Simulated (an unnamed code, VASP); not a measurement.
# Two plane-wave programs on Pb

```
CELL_PARAMETERS angstrom
0.00000 2.47502 2.47502
2.47502 0.00000 2.47502
2.47502 2.47502 0.00000
ATOMIC_POSITIONS crystal
Pb 0.00000 0.00000 0.00000
```

Alike in both runs: task relaxation of cell and atoms; functional RPBE; dispersion D3(BJ); k mesh 9 × 9 × 9; occupations fermi-dirac, width 0.05 eV; no spin polarisation.

|  | VASP | unnamed code |
| --- | --- | --- |
| version | VASP 6.6.1 | unnamed code |
| potentials or method | VASP PAW PBE potentials, release 64 (Pb_d) | unnamed-code PAW |
| plane-wave cutoff (eV) | 600 | 420 |
| valence electrons in the cell | 14 | 14 |

```tsv
	VASP	unnamed code	unnamed code less VASP
gap on the k mesh at the Fermi level, each at its own relaxed structure (eV)	none	none	-
relaxed volume (Å³/atom)	22.90	22.91	+0.011
relaxed cell length with the largest relative difference (Å)	3.187	3.188	+0.0005
```

VASP's potentials were made for PBE, not for RPBE. A gap of «none» marks a metal or a gap that the smearing closes.

Neither program's run includes spin-orbit coupling. Noted on VASP's run: the volume moved by over 15 %. Noted on the unnamed code's run: the volume moved by over 15 %; the plane-wave basis is chosen anew once the cell has moved, so the energies of steps on either side of that aren't comparable.

Run times:

- unnamed code: 2.8 s of wall time on 2 threads of an Arm Neoverse V1, started by `dft run input.yaml --threads 2 --pin off --max-ram 5632MiB --backend cpu --events-out ev --progress --plain --runs-dir out`.

Each time is that of a single run on a host shared with other jobs, which can slow it. The unnamed code's time covers its whole relaxation, of 6 steps. The unnamed code was a development build.
